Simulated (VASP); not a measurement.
# MgTe (P6_3mc) in VASP: a series of runs

Runs on MgTe. Level: LDA. Tasks: elastic constants.

All numbers are computed with VASP 6.6.1; they aren't measurements. Logs are shortened: lines on timing, memory, paths and dates and some standing lists are left out, and cuts for length are marked.

**1. The cell of the first run**

The structure is hexagonal, space group P6_3mc (No. 186). The conventional cell has a = 4.252 Å, b = 4.252 Å, c = 6.906 Å, α = 90.00°, β = 90.00°, γ = 120.00°. Within 3.4 Å of Mg (site symmetry 3m) lie 4 Te at 2.60 Å. Te (site symmetry 3m) has 4 Mg at 2.60 Å within 3.4 Å.

**2. Elastic constants, LDA**

File INCAR:

```
SYSTEM = MgTe
  PREC = Accurate
  ENCUT = 600
  EDIFF = 1E-8
  ISMEAR = 0
  SIGMA = 0.01
  LREAL = .FALSE.
  LASPH = .TRUE.
  NELM = 120
  ALGO = Normal
  ISIF = 3
  LWAVE = .FALSE.
  LCHARG = .TRUE.
  GGA = CA
  IBRION = 6
  NFREE = 2
  POTIM = 0.015
  NSW = 1
  GGA_COMPAT = .FALSE.
```

File KPOINTS:

```
regular mesh
0
G
  6 6 4
  0 0 0
```

File POSCAR:

```
MgTe
1.0
    4.2520408927      0.0000000000      0.0000000000
   -2.1260204464      3.6823754310      0.0000000000
    0.0000000000      0.0000000000      6.9060077934
Mg Te
2 2
Direct
    0.3333333333      0.6666666667      0.0040147027
    0.6666666667      0.3333333333      0.5040147027
    0.3333333333      0.6666666667      0.3809852973
    0.6666666667      0.3333333333      0.8809852973
```

Potentials or basis: VASP PAW LDA potentials, release 64 (Mg, Te).

The run is started by

```bash
cat potpaw_LDA.64/Mg/POTCAR potpaw_LDA.64/Te/POTCAR > POTCAR
mpirun -np 1 vasp_std > vasp.out
```

OUTCAR:

```text
SYSTEM = MgTe
   PREC = Accurate
   ENCUT = 600
   EDIFF = 1E-8
   ISMEAR = 0
   LREAL = .FALSE.
   LASPH = .TRUE.
   NELM = 120
   ISIF = 3
   GGA = CA
   IBRION = 6
   NFREE = 2
   POTIM = 0.015
   NSW = 1

 ion  position               nearest neighbor table
   1  0.333  0.667  0.004-   4 2.60   4 2.60   4 2.60   3 2.60
   2  0.667  0.333  0.504-   3 2.60   3 2.60   3 2.60   4 2.60
   3  0.333  0.667  0.381-   2 2.60   2 2.60   2 2.60   1 2.60
   4  0.667  0.333  0.881-   1 2.60   1 2.60   1 2.60   2 2.60

  LATTYP: Found a hexagonal cell.
 ALAT       =     4.2520408927
 C/A-ratio  =     1.6241630708

  Lattice vectors:

 A1 = (   4.2520408927,   0.0000000000,   0.0000000000)
 A2 = (  -2.1260204464,   3.6823754310,   0.0000000000)
 A3 = (   0.0000000000,   0.0000000000,   6.9060077934)

Analysis of symmetry for initial positions (statically):
=====================================================================
 Subroutine PRICEL returns:
 Original cell was already a primitive cell.

 Routine SETGRP: Setting up the symmetry group for a
 hexagonal supercell.

 Subroutine GETGRP returns: Found 12 space group operations
 (whereof  6 operations were pure point group operations)
 out of a pool of 24 trial point group operations.

The static configuration has the point symmetry C_3v.
 The point group associated with its full space group is C_6v.

Analysis of symmetry for dynamics (positions and initial velocities):
=====================================================================
 Subroutine PRICEL returns:
 Original cell was already a primitive cell.

 Routine SETGRP: Setting up the symmetry group for a
 hexagonal supercell.

 Subroutine GETGRP returns: Found 12 space group operations
 (whereof  6 operations were pure point group operations)
 out of a pool of 24 trial point group operations.

The dynamic configuration has the point symmetry C_3v.
 The point group associated with its full space group is C_6v.
[... 347 lines left out ...]
  free energy    TOTEN  =       -14.05105797 eV

  energy without entropy =      -14.05105797  energy(sigma->0) =      -14.05105797

 E-fermi :   3.6318     XC(G=0):  -8.9728

 val. band max:        3.5592437759   @ k =   0.0000   0.0000   0.0000
 cond. band min:       6.4557511164   @ k =   0.5000   0.0000   0.0000
 fundamental gap:      2.8965073405
 Fermi energy:         3.6317935066

 k-point     1 :       0.0000    0.0000    0.0000
  band No.  band energies     occupation
      1      -7.6335      2.00000
      2      -6.6496      2.00000
      3      -0.6640      2.00000
      4       2.9045      2.00000
      5       2.9045      2.00000
      6       3.5454      2.00000
      7       3.5454      2.00000
      8       3.5592      2.00000
      9       6.8576      0.00000
     10       6.9050      0.00000
     11       8.9568      0.00000
     12       8.9568      0.00000
[... 374 lines left out ...]
  FREE ENERGIE OF THE ION-ELECTRON SYSTEM (eV)
  ---------------------------------------------------
  free  energy   TOTEN  =       -14.0510579666 eV

  energy  without entropy=      -14.0510579666  energy(sigma->0) =      -14.05105797

 INTERNAL STRAIN TENSORS FROM STRAINED CELLS
 ============================================

 INTERNAL STRAIN TENSOR FOR ION    1 for displacements in x,y,z  (eV/Angst):
          X           Y           Z          XY          YZ          ZX
  --------------------------------------------------------------------------------
  x     0.00000    -0.00000    -0.00000    -9.76890     0.00000    -6.90418
  y    -9.79000     9.81258     0.00000    -0.00000    -6.90115     0.00002
  z    -6.80077    -6.80923    13.73204    -0.00014    -0.00976     0.00000

 INTERNAL STRAIN TENSORS FROM DISPLACED ATOMS
 ============================================

 INTERNAL STRAIN TENSOR FOR ION    1 for displacements in x,y,z  (eV/Angst):
          X           Y           Z          XY          YZ          ZX
  --------------------------------------------------------------------------------
  x     0.00000    -0.00000     0.00000    -9.79102     0.00000    -6.90900
  y    -9.79102     9.79102     0.00000    -0.00000    -6.90900     0.00000
  z    -6.79486    -6.79486    13.68241     0.00000     0.00000     0.00000

 INTERNAL STRAIN TENSOR FOR ION    4 for displacements in x,y,z  (eV/Angst):
          X           Y           Z          XY          YZ          ZX
  --------------------------------------------------------------------------------
  x    -0.00000     0.00000    -0.00000    10.58500    -0.00000     6.90767
  y    10.58500   -10.58500     0.00000     0.00000     6.90767    -0.00000
  z     6.78746     6.78746   -13.68679    -0.00000     0.00000    -0.00000

 Eigenvectors and eigenvalues of the dynamical matrix
 ----------------------------------------------------

   1 f  =   10.026790 THz    63.000179 2PiTHz  334.457713 cm-1    41.467453 meV
             X         Y         Z           dx          dy          dz
     -0.000000  2.454917  0.027726    -0.000000    0.000000   -0.684997
      2.126020  1.227458  3.480729     0.000000   -0.000000    0.684997
     -0.000000  2.454917  2.631087    -0.000000    0.000000    0.175441
      2.126020  1.227458  6.084091     0.000000   -0.000000   -0.175441
[... 71 lines left out ...]
  12 f/i=    0.733057 THz     4.605933 2PiTHz   24.452148 cm-1     3.031679 meV
             X         Y         Z           dx          dy          dz
     -0.000000  2.454917  0.027726    -0.223015    0.188526    0.000000
      2.126020  1.227458  3.480729     0.223015   -0.188526    0.000000
     -0.000000  2.454917  2.631087     0.491807   -0.415750    0.000000
      2.126020  1.227458  6.084091    -0.491807    0.415750    0.000000

--------------------------------------------------------------------------------------------------------

 ELASTIC MODULI CONTR FROM IONIC RELAXATION (kBar)
 Direction    XX          YY          ZZ          XY          YZ          ZX
 --------------------------------------------------------------------------------
 XX        -579.6304    202.0493    380.4245      0.0000      0.0000      0.0000
 YY         202.0493   -579.6304    380.4245      0.0000     -0.0000     -0.0000
 ZZ         380.4245    380.4245   -766.5787     -0.0000     -0.0000     -0.0000
 XY           0.0000      0.0000     -0.0000   -390.8398      0.0000      0.0000
 YZ           0.0000     -0.0000     -0.0000     -0.0000   -186.3358      0.0000
 ZX           0.0000     -0.0000     -0.0000      0.0000      0.0000   -186.3358
 --------------------------------------------------------------------------------

 TOTAL ELASTIC MODULI (kBar)
 Direction    XX          YY          ZZ          XY          YZ          ZX
 --------------------------------------------------------------------------------
 XX         747.3213    658.2541    627.7051     -0.0000      0.0000      0.0000
 YY         658.2541    747.3213    627.7051     -0.0000     -0.0000     -0.0000
 ZZ         627.7051    627.7051    762.9758     -0.0000     -0.0000     -0.0000
 XY          -0.0000     -0.0000     -0.0000     44.5336      0.0000      0.0000
 YZ           0.0000     -0.0000     -0.0000     -0.0000     26.4976     -0.0000
 ZX           0.0000     -0.0000     -0.0000      0.0000     -0.0000     26.4976
 --------------------------------------------------------------------------------
```

OSZICAR:

```text
N       E                     dE             d eps       ncg     rms          rms(c)
DAV:   1     0.627611257318E+02    0.62761E+02   -0.59661E+03   504   0.116E+03
DAV:   2    -0.958632935020E+01   -0.72347E+02   -0.66596E+02   700   0.147E+02
DAV:   3    -0.144237746210E+02   -0.48374E+01   -0.48109E+01   652   0.432E+01
[... 250 lines left out ...]
DAV:   4    -0.140510579058E+02    0.31745E-04   -0.75667E-05   656   0.576E-02    0.205E-02
DAV:   5    -0.140510581768E+02   -0.27103E-06   -0.13770E-05   640   0.219E-02    0.996E-03
DAV:   6    -0.140510580255E+02    0.15139E-06   -0.52519E-07   700   0.542E-03    0.782E-03
DAV:   7    -0.140510579748E+02    0.50655E-07   -0.74764E-08   660   0.202E-03    0.447E-03
DAV:   8    -0.140510579666E+02    0.82237E-08   -0.58099E-08   688   0.167E-03
  21 F= -.14051058E+02 E0= -.14051058E+02  d E =-.542165E-27
```

stdout:

```text
POSCAR found type information on POSCAR MgTe
 POSCAR found :  2 types and       4 ions
 scaLAPACK will be used
 LDA part: xc-table for (Slater(with rela. corr.)+CA(PZ))
 , standard interpolation
 POSCAR, INCAR and KPOINTS ok, starting setup
 FFT: planning ... GRIDC
 FFT: planning ... GRID_SOFT
 FFT: planning ... GRID
 WAVECAR not read
 entering main loop
 Found     4 degrees of freedom:
 Adding 6 more for cell shape distortion
 Finite differences POTIM= 0.01500 DOF=  10
 bond charge predicted
 Finite differences progress:
 bond charge predicted
 Finite differences progress:
 bond charge predicted
 Finite differences progress:
 bond charge predicted
 Finite differences progress:
 bond charge predicted
 Finite differences progress:
 bond charge predicted
 Finite differences progress:
 bond charge predicted
 Finite differences progress:
 bond charge predicted
 Finite differences progress:
 bond charge predicted
 Finite differences progress:
 bond charge predicted
 Finite differences progress:
 bond charge predicted
 Finite differences progress:
 bond charge predicted
 Finite differences progress:
 bond charge predicted
 Finite differences progress:
 bond charge predicted
 Finite differences progress:
 bond charge predicted
 Finite differences progress:
 bond charge predicted
 Finite differences progress:
 bond charge predicted
 Finite differences progress:
 bond charge predicted
 Finite differences progress:
 bond charge predicted
 Finite differences progress:
 bond charge predicted
 Finite differences progress:
```

Run time: 11 min. Hardware: 1 thread of Intel Xeon 6975P-C (Granite Rapids), shared host; peak memory 0.37 GiB.

Results:

* Voigt bulk modulus: 78 GPa
* Highest phonon frequency at Γ, LO-TO splitting left out: 334 cm⁻¹
* Most unstable mode: 24i cm⁻¹

Phonon frequencies in cm⁻¹ (negative: imaginary):
| q point | frequencies |
| --- | --- |
| (0.000, 0.000, 0.000) | -24 -24 0 0 0 130 311 318 318 320 320 334 |

Elastic tensor in Voigt notation (GPa, in the Cartesian axes of the cell as first typed):
```
85 76 73  0  0  0
76 85 73  0  0  0
73 73 86  0  0  0
 0  0  0  3  0  0
 0  0  0  0  3  0
 0  0  0  0  0  4
```

Clamped-ion elastic tensor (GPa):
```
143  56  35   0   0   0
 56 143  35   0   0   0
 35  35 163   0   0   0
  0   0   0  21   0   0
  0   0   0   0  21   0
  0   0   0   0   0  44
```

Note on the elastic constants: the cell is under a pressure of 10.1 GPa, the mean of the first three numbers on the first "in kB" line of OUTCAR. With IBRION = 6, VASP's tables follow a convention in which the nine constants of the upper-left block (C11, C12, …, C33) lack the cell's pressure, while stability, moduli and sound speeds follow from the slopes of stress against strain, which include it. So 10.1 GPa was added to those nine, and the others, such as C44, are unchanged. That makes C11 85 GPa in place of 75, and the Voigt bulk modulus 78 GPa in place of 68. The table in the OUTCAR excerpt is as VASP printed it.

Caveat: the cell is under stress, which shifts elastic constants; some modes are imaginary; spin-orbit coupling is left out, which moves the levels of the heavy elements.

**3. Elastic constants, LDA**

This run uses another cell than the first one, of 32.30 Å³/atom, 1.195 times its volume.

File INCAR:

```
  PREC = Accurate
  ENCUT = 600
  EDIFF = 1E-8
  ISMEAR = 0
  SIGMA = 0.01
  LREAL = False
  LASPH = True
  NELM = 120
  ALGO = Normal
  ISIF = 3
  LWAVE = False
  LCHARG = False
  GGA = CA
  IBRION = 6
  NFREE = 2
  POTIM = 0.015
  NSW = 1
  GGA_COMPAT = False
```

File KPOINTS:

```
regular mesh
0
Gamma
  6 6 4
```

File POSCAR:

```
MgTe
1.0
    4.5092716902      0.0000000000      0.0000000000
   -2.2546358451      3.9051438363      0.0000000000
    0.0000000000      0.0000000000      7.3370234980
Mg Te
2 2
Direct
    0.3333333333      0.6666666667      0.0042638609
    0.6666666667      0.3333333333      0.5042638609
    0.3333333333      0.6666666667      0.3807361391
    0.6666666667      0.3333333333      0.8807361391
```

Potentials or basis: VASP PAW LDA potentials, release 64 (Mg, Te).

The run is started by

```bash
cat potpaw_LDA.64/Mg/POTCAR potpaw_LDA.64/Te/POTCAR > POTCAR
mpirun -np 1 vasp_std > vasp.out
```

OUTCAR:

```text
PREC = Accurate
   ENCUT = 600
   EDIFF = 1E-8
   ISMEAR = 0
   LREAL = False
   LASPH = True
   NELM = 120
   ISIF = 3
   GGA = CA
   IBRION = 6
   NFREE = 2
   POTIM = 0.015
   NSW = 1

 ion  position               nearest neighbor table
   1  0.333  0.667  0.004-   4 2.76   4 2.76   4 2.76   3 2.76
   2  0.667  0.333  0.504-   3 2.76   3 2.76   3 2.76   4 2.76
   3  0.333  0.667  0.381-   2 2.76   2 2.76   2 2.76   1 2.76
   4  0.667  0.333  0.881-   1 2.76   1 2.76   1 2.76   2 2.76

  LATTYP: Found a hexagonal cell.
 ALAT       =     4.5092716902
 C/A-ratio  =     1.6270972348

  Lattice vectors:

 A1 = (   4.5092716902,   0.0000000000,   0.0000000000)
 A2 = (  -2.2546358451,   3.9051438363,   0.0000000000)
 A3 = (   0.0000000000,   0.0000000000,   7.3370234980)
[... 800 lines left out ...]
  z    -3.37191    -3.37191     6.72867     0.00000     0.00000     0.00000

 INTERNAL STRAIN TENSOR FOR ION    4 for displacements in x,y,z  (eV/Angst):
          X           Y           Z          XY          YZ          ZX
  --------------------------------------------------------------------------------
  x    -0.00000     0.00000     0.00000     5.48502     0.00000     3.48930
  y     5.48502    -5.48502     0.00000     0.00000     3.48930    -0.00000
  z     3.36847     3.36847    -6.73611     0.00000     0.00000     0.00000

 Eigenvectors and eigenvalues of the dynamical matrix
 ----------------------------------------------------

   1 f  =    8.073331 THz    50.726238 2PiTHz  269.297351 cm-1    33.388601 meV
             X         Y         Z           dx          dy          dz
     -0.000000  2.603429  0.031284     0.000000    0.000000   -0.698821
      2.254636  1.301715  3.699796     0.000000    0.000000    0.698821
     -0.000000  2.603429  2.793470    -0.000000   -0.000000    0.107935
      2.254636  1.301715  6.461982    -0.000000   -0.000000   -0.107935
[... 71 lines left out ...]
  12 f/i=    0.000373 THz     0.002344 2PiTHz    0.012446 cm-1     0.001543 meV
             X         Y         Z           dx          dy          dz
     -0.000000  2.603429  0.031284     0.000770   -0.282810   -0.000000
      2.254636  1.301715  3.699796     0.000770   -0.282810   -0.000000
     -0.000000  2.603429  2.793470     0.001765   -0.648085   -0.000000
      2.254636  1.301715  6.461982     0.001765   -0.648085   -0.000000

--------------------------------------------------------------------------------------------------------

 ELASTIC MODULI CONTR FROM IONIC RELAXATION (kBar)
 Direction    XX          YY          ZZ          XY          YZ          ZX
 --------------------------------------------------------------------------------
 XX        -218.7911     90.0306    128.6078     -0.0000      0.0000     -0.0000
 YY          90.0306   -218.7911    128.6078      0.0000      0.0000      0.0000
 ZZ         128.6078    128.6078   -256.9106     -0.0000     -0.0000     -0.0000
 XY          -0.0000      0.0000     -0.0000   -154.4109      0.0000     -0.0000
 YZ           0.0000     -0.0000     -0.0000      0.0000    -66.0318      0.0000
 ZX          -0.0000      0.0000     -0.0000     -0.0000      0.0000    -66.0317
 --------------------------------------------------------------------------------

 TOTAL ELASTIC MODULI (kBar)
 Direction    XX          YY          ZZ          XY          YZ          ZX
 --------------------------------------------------------------------------------
 XX         559.8665    332.8586    283.5781     -0.0000      0.0000     -0.0000
 YY         332.8586    559.8665    283.5781      0.0000      0.0000      0.0000
 ZZ         283.5781    283.5781    608.5306     -0.0000     -0.0000     -0.0000
 XY          -0.0000      0.0000     -0.0000    113.5040      0.0000     -0.0000
 YZ           0.0000     -0.0000     -0.0000      0.0000    100.7793      0.0000
 ZX          -0.0000      0.0000     -0.0000     -0.0000      0.0000    100.7793
 --------------------------------------------------------------------------------
```

It took 18 min on 1 thread of Intel Xeon 6975P-C (Granite Rapids), shared host; peak memory 0.43 GiB.

What came out:

```
Voigt bulk modulus                                      : 39 GPa
Highest phonon frequency at Γ, LO-TO splitting left out : 269 cm⁻¹
```

Phonon frequencies in cm⁻¹ (negative: imaginary):
```tsv
q point	frequencies
(0.000, 0.000, 0.000)	0 0 0 36 36 117 241 243 243 247 247 269
```

Elastic tensor in Voigt notation (GPa, in the Cartesian axes of the cell as first typed):
```
56 33 28  0  0  0
33 56 28  0  0  0
28 28 61  0  0  0
 0  0  0 10  0  0
 0  0  0  0 10  0
 0  0  0  0  0 11
```

Clamped-ion elastic tensor (GPa):
```
78 24 15  0  0  0
24 78 15  0  0  0
15 15 87  0  0  0
 0  0  0 17  0  0
 0  0  0  0 17  0
 0  0  0  0  0 27
```

Caveat: spin-orbit coupling is left out, which moves the levels of the heavy elements.
